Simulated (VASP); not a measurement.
Na2IF:

```
F I Na
1.0
     1.99850    1.15383    6.41279
    -1.99850    1.15383    6.41279
     0.00000   -2.30767    6.41279
F I Na
1 1 2
Direct
  0.00000 0.00000 0.00000
  0.50000 0.50000 0.50000
  0.27280 0.27280 0.27280
  0.72720 0.72720 0.72720
```

Base run:

```yaml
Program: VASP 6.6.1
Functional: r2SCAN
Potentials_or_basis: VASP PAW PBE potentials, release 64 (F, I, Na_pv)
Cutoff: 520 eV
k_mesh: 8 × 8 × 8
Occupations: gaussian, width 0.01 eV
Spin: no spin polarisation
```

Its results: band gap on the k mesh 2.52 eV; pressure -0.2 GPa.

Question: The run is repeated on the same cell with these changes: functional from r2SCAN to PBE. What comes out?

Answer: Band gap on the k mesh 1.94 eV; pressure 1.0 GPa.

Caveats: spin-orbit coupling is left out, which moves the levels of the heavy elements; the PAW data sets were made with another functional, which shifts forces and pressure a little (at least some runs).

A k mesh can miss the band edges.

Wall times with 4 atoms in the input: PBE single point, 13 min; r2SCAN single point, 59 min. They ran on one MPI rank of Intel Xeon 8259CL. Launch command: `mpirun -np 1 vasp_std > vasp.out`. This isn't a like-for-like benchmark. The hosts were shared, so the times are rough.
